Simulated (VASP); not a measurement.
# ScBi in VASP: single point with PBE

Aim: the single point of ScBi with PBE.

Program: VASP 6.6.1. These are calculated values, not measurements. Logs are shortened: lines on timing, memory, paths and dates and some standing lists are left out, and cuts for length are marked.

### 1 The cell of the first run

The cell holds a slab with vacuum, 2 atoms: a = 4.867 Å, b = 4.776 Å, c = 24.600 Å, α = 90.00°, β = 90.00°, γ = 120.63°.

### 2 Single point, PBE (uniaxial y strain -2.5%)

The input, INCAR:

```
SYSTEM = ScBi
ALGO = Normal ; DIPOL = 0.5 0.5 0.333
EDIFF = 1E-6 ; ENCUT = 400
GGA = PE ; GGA_COMPAT = .FALSE.
IDIPOL = 3 ; ISIF = 2
ISMEAR = -1 ; LASPH = .TRUE.
LCHARG = .FALSE. ; LDIPOL = .TRUE.
LREAL = .FALSE. ; LWAVE = .FALSE.
NBANDS = 20 ; NELM = 120
NELMDL = -8 ; PREC = Accurate
SIGMA = 0.02
```

The input, KPOINTS:

```
k-points
0
G
  6 6 1
  0 0 0
```

The input, POSCAR:

```
ScBi
1.0
    4.8668844270      0.0000000000      0.0000000000
   -2.4334422135      4.1094744123      0.0000000000
    0.0000000000      0.0000000000     24.6000000000
Sc Bi
1 1
Direct
    0.3311432166      0.6622864331      0.3333333333
    0.6688567834      0.3377135669      0.3333333333
```

Potentials or basis: VASP PAW PBE potentials, release 64 (Sc_sv, Bi_d).

Launch:

```
> cat potpaw_PBE.64/Sc_sv/POTCAR potpaw_PBE.64/Bi_d/POTCAR > POTCAR
> mpirun -np 1 vasp_std > vasp.out
```

OUTCAR:

```text
SYSTEM = ScBi
   EDIFF = 1E-6
   ENCUT = 400
   GGA = PE
   ISIF = 2
   ISMEAR = -1
   LASPH = .TRUE.
   LREAL = .FALSE.
   NELM = 120
   NELMDL = -8
   PREC = Accurate

 ion  position               nearest neighbor table
   1  0.331  0.662  0.333-   2 2.78   2 2.78   2 2.78
   2  0.669  0.338  0.333-   1 2.78   1 2.78   1 2.78

  Warning from LATTYP: Monoclinic adjustment (A1->A3, A2->A1, A3->A2)!
  LATTYP: Found a base centered orthorhombic cell.
 ALAT       =     4.8668844270
 B/A-ratio  =     1.6887495374
 C/A-ratio  =     5.0545683525

  Lattice vectors:

 A1 = (   2.4334422135,  -4.1094744123,   0.0000000000)
 A2 = (   2.4334422135,   4.1094744123,   0.0000000000)
 A3 = (   0.0000000000,   0.0000000000,  24.6000000000)

Analysis of symmetry for initial positions (statically):
=====================================================================
 Subroutine PRICEL returns:
 Original cell was already a primitive cell.

 Routine SETGRP: Setting up the symmetry group for a
 base centered orthorhombic supercell.

 Subroutine GETGRP returns: Found  4 space group operations
 (whereof  2 operations were pure point group operations)
 out of a pool of  8 trial point group operations.

The static configuration has the point symmetry C_1h.
 The point group associated with its full space group is C_2v.

Analysis of symmetry for dynamics (positions and initial velocities):
=====================================================================
 Subroutine PRICEL returns:
 Original cell was already a primitive cell.

 Routine SETGRP: Setting up the symmetry group for a
 base centered orthorhombic supercell.

 Subroutine GETGRP returns: Found  4 space group operations
 (whereof  2 operations were pure point group operations)
 out of a pool of  8 trial point group operations.

The dynamic configuration has the point symmetry C_1h.
 The point group associated with its full space group is C_2v.

 Subroutine INISYM returns: Found  4 space group operations
 (whereof  2 operations are pure point group operations),
 and found     1 'primitive' translations

----------------------------------------------------------------------------------------

                                     Primitive cell

  volume of cell :     492.0083

  direct lattice vectors                    reciprocal lattice vectors
     4.866884427  0.000000000  0.000000000     0.205470258  0.121670060  0.000000000
    -2.433442213  4.109474412  0.000000000     0.000000000  0.243340121  0.000000000
     0.000000000  0.000000000 24.600000000     0.000000000  0.000000000  0.040650407

  length of vectors
     4.866884427  4.775920953 24.600000000     0.238792024  0.243340121  0.040650407

  position of ions in fractional coordinates (direct lattice)
     0.331143217  0.662286433  0.333333333
     0.668856783  0.337713567  0.333333333

  ion indices of the primitive-cell ions
   primitive index   ion index
                 1           1
                 2           2

----------------------------------------------------------------------------------------

 KPOINTS: k-points

Automatic generation of k-mesh.
 Grid dimensions read from file:
 generate k-points for:    6    6    1

 Generating k-lattice:

  Cartesian coordinates                     Fractional coordinates (reciprocal lattice)
     0.034245043  0.020278343  0.000000000     0.166666667  0.000000000  0.000000000
     0.000000000  0.040556687  0.000000000     0.000000000  0.166666667  0.000000000
     0.000000000  0.000000000  0.040650407     0.000000000  0.000000000  1.000000000

  Length of vectors
     0.039798671  0.040556687  0.040650407

  Shift w.r.t. Gamma in fractional coordinates (k-lattice)
     0.000000000  0.000000000  0.000000000

 Subroutine IBZKPT returns following result:
 ===========================================

 Found     13 irreducible k-points:

 Following reciprocal coordinates:
            Coordinates               Weight
  0.000000  0.000000  0.000000      1.000000
  0.166667  0.000000  0.000000      4.000000
  0.333333  0.000000  0.000000      4.000000
  0.500000  0.000000  0.000000      2.000000
  0.000000  0.166667  0.000000      2.000000
  0.166667  0.166667  0.000000      4.000000
  0.333333  0.166667  0.000000      4.000000
  0.500000  0.166667  0.000000      4.000000
 -0.333333  0.166667  0.000000      2.000000
  0.000000  0.333333  0.000000      2.000000
  0.166667  0.333333  0.000000      4.000000
  0.333333  0.333333  0.000000      2.000000
  0.000000  0.500000  0.000000      1.000000
   k-points           NKPTS =     13   k-points in BZ     NKDIM =     13   number of bands    NBANDS=     20
   number of dos      NEDOS =    301   number of ions     NIONS =      2
   total plane-waves  NPLWV = 163840
   dimension x,y,z NGX =    32 NGY =   32 NGZ =  160
   dimension x,y,z NGXF=    64 NGYF=   64 NGZF=  320
   ions per type =               1   1
   NGX,Y,Z   is equivalent  to a cutoff of  10.93, 11.14, 10.81 a.u.
   NGXF,Y,Z  is equivalent  to a cutoff of  21.86, 22.28, 21.63 a.u.
 SYSTEM =  ScBi
   PREC   = accura    normal or accurate (medium, high low for compatibility)
   ISTART =      0    job   : 0-new  1-cont  2-samecut
   ICHARG =      2    charge: 1-file 2-atom 10-const
   ISPIN  =      1    spin polarized calculation?
   LNONCOLLINEAR =      F non collinear calculations
   LSORBIT =      F    spin-orbit coupling
   LASPH  =      T    aspherical Exc in radial PAW
   ENCUT  =  400.0 eV  29.40 Ry    5.42 a.u.   7.94  7.79 40.12*2*pi/ulx,y,z
   NELM   =    120;   NELMIN=  2; NELMDL= -8     # of ELM steps
   EDIFF  = 0.1E-05   stopping-criterion for ELM
   LREAL  =      F    real-space projection
[... 7 lines left out ...]
   TEBEG  =    0.0;   TEEND  =   0.0 temperature during run
   PSTRESS=    0.0 pullay stress
   NELECT =      26.0000    total number of electrons
   NUPDOWN=      -1.0000    fix difference up-down
   EMIN   =  10.00;   EMAX   =-10.00  energy-range for DOS
   EFERMI =   0.00;   METHOD = LEGACY
   ISMEAR =    -1;   SIGMA  =   0.02  broadening in eV -4-tet -1-fermi 0-gaus
   EFERMI_NEDOS =   21; number of points for ismear=-14 and -15
   IALGO  =     38    algorithm
   IMIX   =      4    mixing-type and parameters
     AMIX     =   0.40;   BMIX     =  1.00
     AMIX_MAG =   1.60;   BMIX_MAG =  1.00
  volume/ion in A,a.u.               =     246.00      1660.12
  Fermi-wavevector in a.u.,A,eV,Ry     =   0.614340  1.160933  5.135017  0.377413
  Thomas-Fermi vector in A             =   1.671314
   LORBIT       =      0    0 simple, 1 ext, 2 COOP (PROOUT), +10 PAW based schemes
   GGA     = PE    functional components
   LHFCALC =     F    Hartree Fock is set to
   AEXX    =    0.0000 exact exchange contribution
   IVDW    =     0    specifies the selected vdW correction
   LEPSILON=     F    determine dielectric tensor
   LRPA    =     F    only Hartree local field effects (RPA)
 non-spin polarized calculation
  energy-cutoff  :      400.00
  volume of cell :      492.01
 maximum number of plane-waves:      8978
   NGX = 15   NGY = 15   NGZ = 81

 dipolmoment           0.000000      0.000000     -0.000002 electrons x Angstroem

 number of electron      25.9999996 magnetization

 dipolmoment           0.000000      0.000000      0.000005 electrons x Angstroem

 Free energy of the ion-electron system (eV)
  ---------------------------------------------------
  ext. energy  EPLUGINS =         0.00000000
  ---------------------------------------------------
  free energy    TOTEN  =        -9.49249066 eV

  energy without entropy =       -9.49249066  energy(sigma->0) =       -9.49249066

 E-fermi :  -3.1811     XC(G=0):  -1.7697

 val. band max:       -3.6501515106   @ k =   0.5000   0.0000   0.0000
 cond. band min:      -2.1925748272   @ k =   0.0000   0.0000   0.0000
 fundamental gap:      1.4575766833
 Fermi energy:        -3.1810929535

 k-point     1 :       0.0000    0.0000    0.0000
  band No.  band energies     occupation
      1     -53.3888      2.00000
      2     -32.2483      2.00000
      3     -31.9284      2.00000
      4     -31.9206      2.00000
      5     -24.5012      2.00000
      6     -24.4680      2.00000
[... 12 lines left out ...]
     19       0.8863      0.00000
     20       0.9248      0.00000

 k-point     2 :       0.1667    0.0000    0.0000
  band No.  band energies     occupation
      1     -53.3887      2.00000
      2     -32.2484      2.00000
      3     -31.9279      2.00000
      4     -31.9210      2.00000
      5     -24.5000      2.00000
      6     -24.4706      2.00000
[... 12 lines left out ...]
     19       0.5515      0.00000
     20       1.0749      0.00000

 k-point     3 :       0.3333    0.0000    0.0000
  band No.  band energies     occupation
      1     -53.3885      2.00000
      2     -32.2486      2.00000
      3     -31.9275      2.00000
      4     -31.9211      2.00000
      5     -24.4973      2.00000
      6     -24.4814      2.00000
[... 12 lines left out ...]
     19       1.0928      0.00000
     20       1.1493      0.00000

 k-point     4 :       0.5000    0.0000    0.0000
  band No.  band energies     occupation
      1     -53.3885      2.00000
      2     -32.2486      2.00000
      3     -31.9277      2.00000
      4     -31.9208      2.00000
      5     -24.4950      2.00000
      6     -24.4881      2.00000
[... 176 lines left out ...]
 k-point    12 :       0.3333    0.3333    0.0000
  band No.  band energies     occupation
      1     -53.3884      2.00000
      2     -32.2486      2.00000
      3     -31.9293      2.00000
      4     -31.9191      2.00000
      5     -24.4919      2.00000
      6     -24.4871      2.00000
[... 12 lines left out ...]
     19       0.5297      0.00000
     20       2.4040      0.00000

 k-point    13 :       0.0000    0.5000    0.0000
  band No.  band energies     occupation
      1     -53.3884      2.00000
      2     -32.2485      2.00000
      3     -31.9313      2.00000
      4     -31.9170      2.00000
      5     -24.4982      2.00000
      6     -24.4873      2.00000
[... 12 lines left out ...]
     19       0.8153      0.00000
     20       1.5290      0.00000

------------------------ aborting loop because EDIFF is reached ----------------------------------------

 vacuum level on the upper side and lower side of the slab       (xc-potential included)        -0.005        -0.005

  FORCE on cell =-STRESS in cart. coord.  units (eV):
  Direction    XX          YY          ZZ          XY          YZ          ZX
  --------------------------------------------------------------------------------------
  -------------------------------------------------------------------------------------
  Total        1.4137705      1.3335644     -0.0443377      0.0000000      0.0000000      0.0000000
  in kB        4.6038066      4.3426234     -0.1443813      0.0000000      0.0000000      0.0000000
  external PRESSURE =       2.9340162 kB  Pullay stress =       0.0000000 kB

 VOLUME and BASIS-vectors are now :
 -----------------------------------------------------------------------------
  energy-cutoff  :      400.00
  volume of cell :      492.01
      direct lattice vectors                 reciprocal lattice vectors
     4.866884427  0.000000000  0.000000000     0.205470258  0.121670060  0.000000000
    -2.433442213  4.109474412  0.000000000     0.000000000  0.243340121  0.000000000
     0.000000000  0.000000000 24.600000000     0.000000000  0.000000000  0.040650407

 POSITION                                       TOTAL-FORCE (eV/Angst)
 -----------------------------------------------------------------------------------
      0.00000      2.72165      8.20000        -0.000000     -0.008981      0.000000
      2.43344      1.38783      8.20000         0.000000      0.008981      0.000000
 -----------------------------------------------------------------------------------
    total drift:                                0.000000     -0.000285     -0.000155

  FREE ENERGIE OF THE ION-ELECTRON SYSTEM (eV)
  ---------------------------------------------------
  free  energy   TOTEN  =        -9.4924906575 eV

  energy  without entropy=       -9.4924906574  energy(sigma->0) =       -9.49249066

 vacuum level on the upper side and lower side of the slab         1.139         1.139
```

Wall time 2.1 min (1 thread of Intel Xeon 8481C, shared host); peak memory 0.45 GiB.

What came out:

```
Free energy            : -9.4925 eV
Largest force          : 0.009 eV/Å
Band gap on the k mesh : 1.46 eV (least direct gap 1.65 eV)
```

Forces on the atoms (eV/Å):
```
Sc   0.000 -0.009  0.000
Bi   0.000  0.009  0.000
```

Levels at points of the mesh, in eV from the valence-band top:
| k point | band 9 | band 10 | band 11 | band 12 | band 13 | band 14 | band 15 | band 16 | band 17 | band 18 |
| --- | --- | --- | --- | --- | --- | --- | --- | --- | --- | --- |
| (0.00, 0.00, 0.00) | -20.81 | -9.44 | -0.75 | -0.69 | -0.31 | 1.46 | 1.78 | 1.80 | 3.30 | 4.51 |
| (0.50, 0.00, 0.00) | -20.82 | -9.06 | -1.86 | -0.22 | 0.00 | 1.73 | 1.74 | 1.78 | 2.53 | 2.72 |
| (0.00, 0.50, 0.00) | -20.82 | -9.05 | -1.79 | -0.17 | -0.10 | 1.70 | 1.75 | 1.80 | 2.46 | 2.69 |

Caveat: the cell differs from its parent crystal (uniaxial y strain -2.5%); spin-orbit coupling is left out, which moves the levels of the heavy elements.
